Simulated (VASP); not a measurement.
# ScAl3 (Pm-3m) in VASP: a series of runs

The runs below take ScAl3 through relaxation of cell and atoms, single point, with LDA.

Program: VASP 6.6.1. These are calculated values, not measurements. Logs are shortened: lines on timing, memory, paths and dates and some standing lists are left out, and cuts for length are marked.

### Step 1. The cell of the first run

It takes space group Pm-3m (No. 221, cubic). The conventional cell has a = 4.088 Å, b = 4.088 Å, c = 4.088 Å, α = 90.00°, β = 90.00°, γ = 90.00°. Within 3.8 Å of Sc (site symmetry m-3m) lie 12 Al at 2.89 Å. Al (site symmetry 4/mmm) has 4 Sc at 2.89 Å and 8 Al at 2.89 Å within 3.8 Å.

### Step 2. Relaxation of cell and atoms, LDA

Input file INCAR:

```
PREC = Accurate ; ENCUT = 500
EDIFF = 1E-7 ; ISMEAR = 0
SIGMA = 0.1 ; LREAL = F
LASPH = T ; NELM = 120
ALGO = Normal ; ISIF = 3
LWAVE = F ; LCHARG = F
IBRION = 2 ; NSW = 100
EDIFFG = -0.002 ; GGA_COMPAT = F
NELMIN = 4
```

Input file KPOINTS:

```
regular mesh
0
Gamma
  10 10 10
```

Input file POSCAR:

```
ScAl3
1.0
    4.0878065700      0.0000000000      0.0000000000
    0.0000000000      4.0878065700      0.0000000000
    0.0000000000      0.0000000000      4.0878065700
Sc Al
1 3
Direct
    0.0000000000      0.0000000000      0.0000000000
    0.5000000000      0.0000000000      0.5000000000
    0.0000000000      0.5000000000      0.5000000000
    0.5000000000      0.5000000000      0.0000000000
```

Potentials or basis: VASP PAW LDA potentials, release 64 (Sc_sv, Al).

Command:

```console
cat potpaw_LDA.64/Sc_sv/POTCAR potpaw_LDA.64/Al/POTCAR > POTCAR
mpirun -np 1 vasp_std > vasp.out
```

OUTCAR:

```text
PREC = Accurate
   ENCUT = 500
   EDIFF = 1E-7
   ISMEAR = 0
   LREAL = F
   LASPH = T
   NELM = 120
   ISIF = 3
   IBRION = 2
   NSW = 100
   EDIFFG = -0.002
   NELMIN = 4

 ion  position               nearest neighbor table
   1  0.000  0.000  0.000-   2 2.89   3 2.89   4 2.89   2 2.89   3 2.89   3 2.89   4 2.89   3 2.89
                             2 2.89   4 2.89   2 2.89   4 2.89
   2  0.500  0.000  0.500-   1 2.89   3 2.89   4 2.89   1 2.89   4 2.89   3 2.89   4 2.89   4 2.89
                             1 2.89   3 2.89   1 2.89   3 2.89
   3  0.000  0.500  0.500-   1 2.89   2 2.89   4 2.89   1 2.89   4 2.89   1 2.89   2 2.89   1 2.89
                             2 2.89   4 2.89   4 2.89   2 2.89
   4  0.500  0.500  0.000-   1 2.89   2 2.89   3 2.89   2 2.89   3 2.89   1 2.89   2 2.89   2 2.89
                             1 2.89   3 2.89   3 2.89   1 2.89

  LATTYP: Found a simple cubic cell.
 ALAT       =     4.0878065700

  Lattice vectors:

 A1 = (   4.0878065700,   0.0000000000,   0.0000000000)
 A2 = (   0.0000000000,   4.0878065700,   0.0000000000)
 A3 = (   0.0000000000,   0.0000000000,   4.0878065700)

Analysis of symmetry for initial positions (statically):
=====================================================================
 Subroutine PRICEL returns:
 Original cell was already a primitive cell.

 Routine SETGRP: Setting up the symmetry group for a
 simple cubic supercell.

 Subroutine GETGRP returns: Found 48 space group operations
 (whereof 48 operations were pure point group operations)
 out of a pool of 48 trial point group operations.

The static configuration has the point symmetry O_h .

Analysis of symmetry for dynamics (positions and initial velocities):
=====================================================================
 Subroutine PRICEL returns:
 Original cell was already a primitive cell.

 Routine SETGRP: Setting up the symmetry group for a
 simple cubic supercell.

 Subroutine GETGRP returns: Found 48 space group operations
 (whereof 48 operations were pure point group operations)
 out of a pool of 48 trial point group operations.

The dynamic configuration has the point symmetry O_h .

 Subroutine INISYM returns: Found 48 space group operations
 (whereof 48 operations are pure point group operations),
 and found     1 'primitive' translations

----------------------------------------------------------------------------------------

                                     Primitive cell

  volume of cell :      68.3079

  direct lattice vectors                    reciprocal lattice vectors
     4.087806570  0.000000000  0.000000000     0.244629970  0.000000000  0.000000000
     0.000000000  4.087806570  0.000000000     0.000000000  0.244629970  0.000000000
     0.000000000  0.000000000  4.087806570     0.000000000  0.000000000  0.244629970

  length of vectors
     4.087806570  4.087806570  4.087806570     0.244629970  0.244629970  0.244629970

  position of ions in fractional coordinates (direct lattice)
     0.000000000  0.000000000  0.000000000
     0.500000000  0.000000000  0.500000000
     0.000000000  0.500000000  0.500000000
     0.500000000  0.500000000  0.000000000

  ion indices of the primitive-cell ions
   primitive index   ion index
                 1           1
                 2           2
                 3           3
                 4           4

----------------------------------------------------------------------------------------

 KPOINTS: regular mesh

Automatic generation of k-mesh.
 Grid dimensions read from file:
 generate k-points for:   10   10   10

 Generating k-lattice:

  Cartesian coordinates                     Fractional coordinates (reciprocal lattice)
     0.024462997  0.000000000  0.000000000     0.100000000  0.000000000  0.000000000
     0.000000000  0.024462997  0.000000000     0.000000000  0.100000000  0.000000000
     0.000000000  0.000000000  0.024462997     0.000000000  0.000000000  0.100000000

  Length of vectors
     0.024462997  0.024462997  0.024462997

  Shift w.r.t. Gamma in fractional coordinates (k-lattice)
     0.000000000  0.000000000  0.000000000

 Subroutine IBZKPT returns following result:
 ===========================================

 Found     56 irreducible k-points:

 Following reciprocal coordinates:
            Coordinates               Weight
  0.000000  0.000000  0.000000      1.000000
  0.100000  0.000000  0.000000      6.000000
  0.200000  0.000000  0.000000      6.000000
  0.300000  0.000000  0.000000      6.000000
  0.400000  0.000000  0.000000      6.000000
  0.500000  0.000000  0.000000      3.000000
[... 16 lines left out ...]
  0.200000  0.100000  0.100000     24.000000
  0.300000  0.100000  0.100000     24.000000
 [... further k-points ...]
   k-points           NKPTS =     56   k-points in BZ     NKDIM =     56   number of bands    NBANDS=     14
   number of dos      NEDOS =    301   number of ions     NIONS =      4
   total plane-waves  NPLWV =  27000
   dimension x,y,z NGX =    30 NGY =   30 NGZ =   30
   dimension x,y,z NGXF=    60 NGYF=   60 NGZF=   60
   ions per type =               1   3
   NGX,Y,Z   is equivalent  to a cutoff of  12.20, 12.20, 12.20 a.u.
   NGXF,Y,Z  is equivalent  to a cutoff of  24.40, 24.40, 24.40 a.u.
 SYSTEM =  unknown system
   PREC   = accura    normal or accurate (medium, high low for compatibility)
   ISTART =      0    job   : 0-new  1-cont  2-samecut
   ICHARG =      2    charge: 1-file 2-atom 10-const
   ISPIN  =      1    spin polarized calculation?
   LNONCOLLINEAR =      F non collinear calculations
   LSORBIT =      F    spin-orbit coupling
   LASPH  =      T    aspherical Exc in radial PAW
   ENCUT  =  500.0 eV  36.75 Ry    6.06 a.u.   7.45  7.45  7.45*2*pi/ulx,y,z
   NELM   =    120;   NELMIN=  4; NELMDL= -5     # of ELM steps
   EDIFF  = 0.1E-06   stopping-criterion for ELM
   LREAL  =      F    real-space projection
   EDIFFG = -.2E-02   stopping-criterion for IOM
   NSW    =    100    number of steps for IOM
   IBRION =      2    ionic relax: 0-MD 1-quasi-New 2-CG
   NFREE  =      1    steps in history (QN), initial steepest desc. (CG)
   ISIF   =      3    stress and relaxation
   ISYM   =      2    0-nonsym 1-usesym 2-fastsym
   POTIM  = 0.5000    time-step for ionic-motion
   TEBEG  =    0.0;   TEEND  =   0.0 temperature during run
   PSTRESS=    0.0 pullay stress
   NELECT =      20.0000    total number of electrons
   NUPDOWN=      -1.0000    fix difference up-down
   EMIN   =  10.00;   EMAX   =-10.00  energy-range for DOS
   EFERMI =   0.00;   METHOD = LEGACY
   ISMEAR =     0;   SIGMA  =   0.10  broadening in eV -4-tet -1-fermi 0-gaus
   EFERMI_NEDOS =   21; number of points for ismear=-14 and -15
   IALGO  =     38    algorithm
   IMIX   =      4    mixing-type and parameters
     AMIX     =   0.40;   BMIX     =  1.00
     AMIX_MAG =   1.60;   BMIX_MAG =  1.00
  volume/ion in A,a.u.               =      17.08       115.24
  Fermi-wavevector in a.u.,A,eV,Ry     =   1.087079  2.054282 16.078563  1.181741
  Thomas-Fermi vector in A             =   2.223230
   LORBIT       =      0    0 simple, 1 ext, 2 COOP (PROOUT), +10 PAW based schemes
   GGA     = CA    functional components
   LHFCALC =     F    Hartree Fock is set to
   AEXX    =    0.0000 exact exchange contribution
   IVDW    =     0    specifies the selected vdW correction
   LEPSILON=     F    determine dielectric tensor
   LRPA    =     F    only Hartree local field effects (RPA)
 conjugate gradient relaxation of ions
 non-spin polarized calculation
 Gauss-broadening in eV      SIGMA  =   0.10
  energy-cutoff  :      500.00
  volume of cell :       68.31
 maximum number of plane-waves:      1763
 NGX is ok and might be reduce to    30

--------------------------------------- Ionic step        1  -------------------------------------------

 number of electron      19.9999995 magnetization

 Free energy of the ion-electron system (eV)
  ---------------------------------------------------
  ext. energy  EPLUGINS =         0.00000000
  ---------------------------------------------------
  free energy    TOTEN  =       -21.26203218 eV

  energy without entropy =      -21.25611235  energy(sigma->0) =      -21.25907227

------------------------ aborting loop because EDIFF is reached ----------------------------------------

  FORCE on cell =-STRESS in cart. coord.  units (eV):
  Direction    XX          YY          ZZ          XY          YZ          ZX
  --------------------------------------------------------------------------------------
  -------------------------------------------------------------------------------------
  Total       -1.5239582     -1.5239582     -1.5239582      0.0000000     -0.0000000     -0.0000000
  in kB      -35.7447804    -35.7447804    -35.7447804      0.0000000     -0.0000000     -0.0000000
  external PRESSURE =     -35.7447804 kB  Pullay stress =       0.0000000 kB
[... 61 lines left out ...]
  energy  without entropy=      -21.2835090240  energy(sigma->0) =      -21.28585126

--------------------------------------- Ionic step        3  -------------------------------------------

 number of electron      20.0000003 magnetization

 Free energy of the ion-electron system (eV)
  ---------------------------------------------------
  ext. energy  EPLUGINS =         0.00000000
  ---------------------------------------------------
  free energy    TOTEN  =       -21.29304076 eV

  energy without entropy =      -21.28807990  energy(sigma->0) =      -21.29056033

 E-fermi :   7.4351     XC(G=0): -10.7661

 val. band max:        7.4175763875   @ k =   0.5000   0.1000   0.1000
 cond. band min:       7.4401319926   @ k =   0.3000   0.0000   0.0000
 fundamental gap:      0.0225556051
 Fermi energy:         7.4351426777

 k-point     1 :       0.0000    0.0000    0.0000
  band No.  band energies     occupation
      1     -40.8208      2.00000
      2     -19.8854      2.00000
      3     -19.8854      2.00000
      4     -19.8854      2.00000
      5      -2.7752      2.00000
      6       4.7381      2.00000
      7       4.7381      2.00000
      8       5.6280      2.00000
      9       5.6280      2.00000
     10       5.6280      2.00000
     11       8.7123      0.00000
     12       8.7146      0.00000
     13       8.7146      0.00000
     14       8.7146      0.00000
[... 375 lines left out ...]
 k-point    24 :       0.3000    0.1000    0.1000
  band No.  band energies     occupation
      1     -40.8193      2.00000
      2     -19.9114      2.00000
      3     -19.8870      2.00000
      4     -19.8866      2.00000
      5      -1.7601      2.00000
      6       1.8250      2.00000
      7       4.4395      2.00000
      8       5.0457      2.00000
      9       6.1856      2.00000
     10       7.6448      0.00303
     11       8.0608      0.00000
     12       8.5020      0.00000
     13       9.4120      0.00000
     14      10.1837      0.00000

 [... further k-points ...]
[... 5 lines left out ...]
  --------------------------------------------------------------------------------------
  -------------------------------------------------------------------------------------
  Total       -0.0011539     -0.0011539     -0.0011539      0.0000000      0.0000000     -0.0000000
  in kB       -0.0281741     -0.0281741     -0.0281741      0.0000000      0.0000000     -0.0000000
  external PRESSURE =      -0.0281741 kB  Pullay stress =       0.0000000 kB
[... 19 lines left out ...]
  FREE ENERGIE OF THE ION-ELECTRON SYSTEM (eV)
  ---------------------------------------------------
  free  energy   TOTEN  =       -21.2930407594 eV

  energy  without entropy=      -21.2880798955  energy(sigma->0) =      -21.29056033

 reached required accuracy - stopping structural energy minimisation
```

Run time: 93 s. Hardware: 1 thread of Intel Xeon (Emerald Rapids), shared host; peak memory 0.19 GiB.

Results:

```yaml
Free_energy: -21.2930 eV
Relaxed_volume: 16.41 Å³/atom
Relaxed_cell: a = 4.033 Å, b = 4.033 Å, c = 4.033 Å, α = 90.00°, β = 90.00°, γ = 90.00°
Space_group_after_relaxing_to_0.1_Å: Pm-3m (No. 221)
Energy_gained_by_relaxing: 7.8 meV/atom
Ionic_steps: 3
Pressure_after_relaxing: 0.0 GPa
Band_gap_on_the_k_mesh: zero (bands 10 and 11 overlap by 3.94 eV)
```

Step by step:
| step | energy change (eV) | largest force (eV/Å) | pressure (GPa) | volume (Å³) |
| --- | --- | --- | --- | --- |
| 1 | 0.0000 | 0.0000 | -3.57 | 68.31 |
| 2 | -0.0262 | 0.0000 | 1.56 | 64.61 |
| 3 | -0.0310 | 0.0000 | 0.00 | 65.62 |

Final structure:
```
CELL_PARAMETERS angstrom
4.03349 0.00000 0.00000
0.00000 4.03349 0.00000
0.00000 0.00000 4.03349
ATOMIC_POSITIONS crystal
Sc 0.00000 0.00000 0.00000
Al 0.50000 0.00000 0.50000
Al 0.00000 0.50000 0.50000
Al 0.50000 0.50000 0.00000
```

Levels at points of the mesh, in eV from the Fermi level:
| k point | band 8 | band 9 | band 10 | band 11 | band 12 | band 13 |
| --- | --- | --- | --- | --- | --- | --- |
| (0.00, 0.00, 0.00) | -1.81 | -1.81 | -1.81 | 1.28 | 1.28 | 1.28 |
| (0.50, 0.00, 0.00) | -1.78 | -1.57 | 1.00 | 1.08 | 1.08 | 1.40 |
| (0.50, 0.50, 0.00) | -4.43 | -0.59 | -0.59 | 1.22 | 1.38 | 2.10 |
| (0.50, 0.50, 0.50) | -4.59 | -2.94 | -2.94 | -2.94 | 1.05 | 2.63 |

### Step 3. Single point, LDA

This run uses another cell than the first one, of 16.38 Å³/atom.

Input file INCAR:

```
SYSTEM = ScAl3
PREC = Accurate ; ENCUT = 500
EDIFF = 1E-6 ; ISMEAR = 0
SIGMA = 0.1 ; LREAL = .FALSE.
LASPH = .TRUE. ; NELM = 120
ALGO = Normal ; ISIF = 2
LWAVE = .FALSE. ; LCHARG = .FALSE.
NBANDS = 18 ; GGA_COMPAT = .FALSE.
```

Input file KPOINTS:

```
Automatic mesh
0
G
  10 10 10
  0 0 0
```

Input file POSCAR:

```
ScAl3
1.0
    4.0313556538      0.0000000000      0.0000000000
    0.0000000000      4.0313556538      0.0000000000
    0.0000000000      0.0000000000      4.0313556538
Sc Al
1 3
Direct
    0.0000000000      0.0000000000      0.0000000000
    0.5000000000      0.0000000000      0.5000000000
    0.0000000000      0.5000000000      0.5000000000
    0.5000000000      0.5000000000      0.0000000000
```

Potentials or basis: VASP PAW LDA potentials, release 64 (Sc_sv, Al).

Command:

```console
cat potpaw_LDA.64/Sc_sv/POTCAR potpaw_LDA.64/Al/POTCAR > POTCAR
mpirun -np 1 vasp_std > vasp.out
```

OUTCAR:

```text
SYSTEM = ScAl3
   PREC = Accurate
   ENCUT = 500
   EDIFF = 1E-6
   ISMEAR = 0
   LREAL = .FALSE.
   LASPH = .TRUE.
   NELM = 120
   ISIF = 2

 ion  position               nearest neighbor table
   1  0.000  0.000  0.000-   2 2.85   3 2.85   4 2.85   2 2.85   3 2.85   3 2.85   4 2.85   3 2.85
                             2 2.85   4 2.85   2 2.85   4 2.85
   2  0.500  0.000  0.500-   1 2.85   3 2.85   4 2.85   1 2.85   4 2.85   3 2.85   4 2.85   4 2.85
                             1 2.85   3 2.85   1 2.85   3 2.85
   3  0.000  0.500  0.500-   1 2.85   2 2.85   4 2.85   1 2.85   4 2.85   1 2.85   2 2.85   1 2.85
                             2 2.85   4 2.85   4 2.85   2 2.85
   4  0.500  0.500  0.000-   1 2.85   2 2.85   3 2.85   2 2.85   3 2.85   1 2.85   2 2.85   2 2.85
                             1 2.85   3 2.85   3 2.85   1 2.85

  LATTYP: Found a simple cubic cell.
 ALAT       =     4.0313556538

  Lattice vectors:

 A1 = (   4.0313556538,   0.0000000000,   0.0000000000)
 A2 = (   0.0000000000,   4.0313556538,   0.0000000000)
 A3 = (   0.0000000000,   0.0000000000,   4.0313556538)

Analysis of symmetry for initial positions (statically):
=====================================================================
 Subroutine PRICEL returns:
 Original cell was already a primitive cell.

 Routine SETGRP: Setting up the symmetry group for a
 simple cubic supercell.

 Subroutine GETGRP returns: Found 48 space group operations
 (whereof 48 operations were pure point group operations)
 out of a pool of 48 trial point group operations.

The static configuration has the point symmetry O_h .

Analysis of symmetry for dynamics (positions and initial velocities):
=====================================================================
 Subroutine PRICEL returns:
 Original cell was already a primitive cell.

 Routine SETGRP: Setting up the symmetry group for a
 simple cubic supercell.

 Subroutine GETGRP returns: Found 48 space group operations
 (whereof 48 operations were pure point group operations)
 out of a pool of 48 trial point group operations.

[... 120 lines left out ...]
   EFERMI_NEDOS =   21; number of points for ismear=-14 and -15
   IALGO  =     38    algorithm
   IMIX   =      4    mixing-type and parameters
     AMIX     =   0.40;   BMIX     =  1.00
     AMIX_MAG =   1.60;   BMIX_MAG =  1.00
  volume/ion in A,a.u.               =      16.38       110.53
  Fermi-wavevector in a.u.,A,eV,Ry     =   1.102301  2.083048 16.532011  1.215069
  Thomas-Fermi vector in A             =   2.238742
   LORBIT       =      0    0 simple, 1 ext, 2 COOP (PROOUT), +10 PAW based schemes
   GGA     = CA    functional components
   LHFCALC =     F    Hartree Fock is set to
   AEXX    =    0.0000 exact exchange contribution
   IVDW    =     0    specifies the selected vdW correction
   LEPSILON=     F    determine dielectric tensor
   LRPA    =     F    only Hartree local field effects (RPA)
 non-spin polarized calculation
 Gauss-broadening in eV      SIGMA  =   0.10
  energy-cutoff  :      500.00
  volume of cell :       65.52
 maximum number of plane-waves:      1743
 NGX is ok and might be reduce to    30

 number of electron      20.0000004 magnetization

 Free energy of the ion-electron system (eV)
  ---------------------------------------------------
  ext. energy  EPLUGINS =         0.00000000
  ---------------------------------------------------
  free energy    TOTEN  =       -21.29248028 eV

  energy without entropy =      -21.28754923  energy(sigma->0) =      -21.29001476

 E-fermi :   7.4500     XC(G=0): -10.7724

 val. band max:        7.4332763725   @ k =   0.5000   0.1000   0.1000
 cond. band min:       7.4543704448   @ k =   0.3000   0.0000   0.0000
 fundamental gap:      0.0210940724
 Fermi energy:         7.4499913673

 k-point     1 :       0.0000    0.0000    0.0000
  band No.  band energies     occupation
      1     -40.8004      2.00000
      2     -19.8657      2.00000
      3     -19.8657      2.00000
      4     -19.8657      2.00000
      5      -2.7689      2.00000
      6       4.7508      2.00000
[... 481 lines left out ...]
      5      -1.7525      2.00000
      6       1.8362      2.00000
[... 10 lines left out ...]
     17      12.4214      0.00000
     18      13.2396      0.00000

 [... further k-points ...]
[... 5 lines left out ...]
  --------------------------------------------------------------------------------------
  -------------------------------------------------------------------------------------
  Total        0.0566625      0.0566625      0.0566625      0.0000000      0.0000000      0.0000000
  in kB        1.3856480      1.3856480      1.3856480      0.0000000      0.0000000      0.0000000
  external PRESSURE =       1.3856480 kB  Pullay stress =       0.0000000 kB

 VOLUME and BASIS-vectors are now :
 -----------------------------------------------------------------------------
  energy-cutoff  :      500.00
  volume of cell :       65.52
      direct lattice vectors                 reciprocal lattice vectors
     4.031355654  0.000000000  0.000000000     0.248055514  0.000000000  0.000000000
     0.000000000  4.031355654  0.000000000     0.000000000  0.248055514  0.000000000
     0.000000000  0.000000000  4.031355654     0.000000000  0.000000000  0.248055514

 POSITION                                       TOTAL-FORCE (eV/Angst)
 -----------------------------------------------------------------------------------
      0.00000      0.00000      0.00000         0.000000      0.000000      0.000000
      2.01568      0.00000      2.01568         0.000000      0.000000      0.000000
      0.00000      2.01568      2.01568         0.000000      0.000000      0.000000
      2.01568      2.01568      0.00000         0.000000      0.000000      0.000000
 -----------------------------------------------------------------------------------
    total drift:                                0.000000     -0.000000      0.000000

  FREE ENERGIE OF THE ION-ELECTRON SYSTEM (eV)
  ---------------------------------------------------
  free  energy   TOTEN  =       -21.2924802827 eV

  energy  without entropy=      -21.2875492344  energy(sigma->0) =      -21.29001476
```

Wall time 39 s (1 thread of Intel Xeon (Emerald Rapids), shared host); peak memory 0.19 GiB.

What came out:

| Property | Result |
| --- | --- |
| Free energy | -21.2925 eV |
| Pressure | 0.1 GPa |
| Band gap on the k mesh | zero (bands 10 and 11 overlap by 3.95 eV) |

The gap in the log of VASP goes by the Fermi energy; the results here count the filled bands.